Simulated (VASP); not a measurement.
Set up this calculation in VASP 6.6.1, as the native input.

```yaml
Task: relaxation of cell and atoms
Functional: PBE
Potentials_or_basis: VASP PAW PBE potentials, release 64 (Ba_sv, Cd, Se)
Cutoff: 600 eV
k_mesh: 2 × 2 × 2
Occupations: gaussian, width 0.15 eV
Spin: no spin polarisation
Dipole_correction: no
Further_INCAR_settings: ALGO = Normal; EDIFF = 1e-07; IBRION = 2; EDIFFG = -0.08; NSW = 36; ISIF = 3
```

The structure of BaCd3Se4 lies in POSCAR:

```
BaCd3Se4
1.0
    5.4738044800      0.0000000000      0.0000000000
    0.0000000000      5.4738044800      0.0000000000
    0.0000000000      0.0000000000      8.9837812400
Ba Cd Se
1 3 4
Direct
    0.5000000000      0.5000000000      0.5000000000
    0.0000000000      0.5000000000      0.5000000000
    0.5000000000      0.0000000000      0.5000000000
    0.0000000000      0.0000000000      0.0000000000
    0.5000000000      0.5000000000      0.7352973800
    0.5000000000      0.5000000000      0.2647026200
    0.5000000000      0.5000000000      0.0000000000
    0.0000000000      0.0000000000      0.5000000000
```

The cell was generated, and may not be a known phase.

One way to write it, as run:

INCAR

```
SYSTEM = BaCd3Se4
PREC = Accurate
ENCUT = 600
EDIFF = 1E-7
ISMEAR = 0
SIGMA = 0.15
LREAL = .FALSE.
LASPH = .TRUE.
NELM = 60
ALGO = Normal
ISIF = 3
LWAVE = .FALSE.
LCHARG = .FALSE.
GGA = PE
IBRION = 2
NSW = 36
EDIFFG = -0.08
```

KPOINTS

```
regular mesh
0
G
  2 2 2
  0 0 0
```

Potentials or basis: VASP PAW PBE potentials, release 64 (Ba_sv, Cd, Se).

Run with:

```sh
$ cat potpaw_PBE.64/Ba_sv/POTCAR potpaw_PBE.64/Cd/POTCAR potpaw_PBE.64/Se/POTCAR > POTCAR
$ mpirun -np 1 vasp_std > vasp.out
```

It gave:

- Relaxed volume: 54.59 Å³/atom
- Relaxed cell: a = 6.339 Å, b = 6.339 Å, c = 10.870 Å, α = 90.00°, β = 90.00°, γ = 90.00°
- Space group after relaxing (to 0.1 Å): P4/mmm (No. 123)
- Energy gained by relaxing: 1190.6 meV/atom
- Ionic steps: 14
- Pressure after relaxing: -0.1 GPa
- Largest force after relaxing: 0.006 eV/Å
- Band gap on the k mesh: zero (bands 35 and 36 overlap by 0.14 eV)

Caveat: the k points lie up to 0.50 Å⁻¹ apart in the final cell; the volume moved by over 15 % at a fixed basis, so the end points are rough; semilocal functionals underestimate gaps, and a narrow one can read as zero; spin-orbit coupling is left out, which moves the levels of the heavy elements.

Wall time 37 min on 1 thread of Intel Xeon 8259CL, on a shared host, peak memory 0.47 GiB.
